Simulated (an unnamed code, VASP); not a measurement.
## SiO2 in VASP and in the unnamed code

```
Si O
1.0
     4.97270    0.00000    0.00000
     0.00000    4.97270    0.00000
     0.00000    0.00000    6.92570
Si O
4 8
Cartesian
  1.5191 1.5191 0.0000
  0.9672 4.0055 1.7314
  3.4536 3.4536 3.4628
  4.0055 0.9672 5.1943
  1.1758 0.5801 1.2824
  1.9063 3.6621 3.0138
  3.7969 4.3926 4.7452
  3.0664 1.3106 6.4766
  3.6621 1.9063 3.9119
  4.3926 3.7969 2.1805
  1.3106 3.0664 0.4491
  0.5801 1.1758 5.6433
```

Alike in both runs: functional PBE; k mesh 6 × 6 × 5; occupations fermi-dirac, width 0.02 eV; no spin polarisation.

The unnamed code relaxed the structure, and its values are those at the end. VASP's run is a single point on that final structure, the one shown.

|  | VASP | unnamed code |
| --- | --- | --- |
| version | VASP 6.6.1 | unnamed code |
| potentials or method | VASP PAW PBE potentials, release 64 (Si, O) | plane-wave PAW, scalar-relativistic |
| plane-wave cutoff (eV) | 520 | 420 |
| valence electrons in the cell | 64 | 64 |

VASP gave:

| Item | Value |
| --- | --- |
| gap on the k mesh at the Fermi level (eV) | 5.62 |
| pressure (GPa) | 1.4 |
| rms of the force components (eV/Å) | 0.009 |

Question: Which values does the unnamed code return?

Answer: gap on the k mesh at the Fermi level (eV): 5.62; pressure (GPa): 1.2; rms of the force components (eV/Å): 0.012.

With one functional, cell and mesh, what is left measures potentials, basis and numerics. The unnamed code's warnings: stress scf threshold loose.

How long it took:

|  | VASP | unnamed code |
| --- | --- | --- |
| wall time | not given | 10 s |
| run on | 1 core | 4 threads |
| processor | Intel Xeon Platinum 8259CL (Skylake/Cascade Lake) | Intel Xeon 6975P-C (Granite Rapids) |
| launch command | `mpirun -np 1 vasp_std > vasp.out` | `dft run input.yaml --threads 4 --pin off --max-ram 8192MiB --backend cpu --events-out ev --progress --plain --runs-dir out` |

Each time is that of a single run on a host shared with other jobs, which can slow it. The unnamed code's time covers its whole relaxation, of 5 steps. The unnamed code was a development build.
